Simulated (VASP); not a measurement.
NbH2: electric field gradients with r2SCAN

Crystal: NbH2.

```
Nb H
1.0
     0.00000    2.28150    2.28150
     2.28150    0.00000    2.28150
     2.28150    2.28150    0.00000
Nb H
1 2
Direct
  0.93250 0.02250 0.02250
  0.31750 0.22750 0.22750
  0.75000 0.75000 0.75000
```

This cell differs from its parent crystal: shortest bond scaled by 0.82.

```json
{
  "Program": "VASP 6.6.1",
  "Task": "electric field gradients",
  "Functional": "r2SCAN",
  "Potentials or basis": "VASP PAW PBE potentials, release 64 (Nb_sv, H)",
  "Cutoff": "440 eV",
  "k mesh": "11 × 11 × 11",
  "Occupations": "fermi-dirac, width 0.05 eV",
  "Spin": "no spin polarisation",
  "Dipole correction": "no",
  "Further INCAR settings": "ALGO = Normal; EDIFF = 1e-08; NBANDS = 14"
}
```

```json
{"Pressure": "5.1 GPa", "Largest force": "4.163 eV/Å", "Band gap on the k mesh": "zero (an odd number of electrons rules out a gap without spin polarisation)", "Largest electric field gradient by atom": "Nb -51.1; H +15.7, -4.0 V/Å²"}
```

Forces in eV/Å, atoms in the order of the input:
```
Nb  -2.403  2.403  2.403
H    2.163 -2.163 -2.163
H    0.240 -0.240 -0.240
```

Stress tensor (GPa, compression positive):
```
 5.08 -8.96 -8.96
-8.96  5.08  8.96
-8.96  8.96  5.08
```

Levels at points of the mesh, in eV from the Fermi level:
```tsv
k point	band 4	band 5	band 6	band 7	band 8	band 9	band 10	band 11	band 12	band 13
(0.00, 0.00, 0.00)	-32.33	-11.22	-3.85	-1.30	-1.30	1.26	1.31	1.31	12.16	14.07
```

Electric field gradients, principal values (V/Å²):
| atom | least | middle | greatest (by size) |
| --- | --- | --- | --- |
| 1 Nb | 25.527 | 25.528 | -51.055 |
| 2 H | -7.863 | -7.867 | 15.730 |
| 3 H | 2.015 | 2.019 | -4.035 |

It took 79 s on 1 thread of Intel(R) Xeon(R) 6975P-C (Granite Rapids), with other jobs on the host, peak memory 0.16 GiB.

Caveat: the cell differs from its parent crystal (shortest bond scaled by 0.82); the cell stands under pressure; without QUAD_EFG the Cq values of the log hold for a quadrupole moment of 1 mb, not for the nuclei; the PAW data sets were made with another functional, which shifts forces and pressure a little.
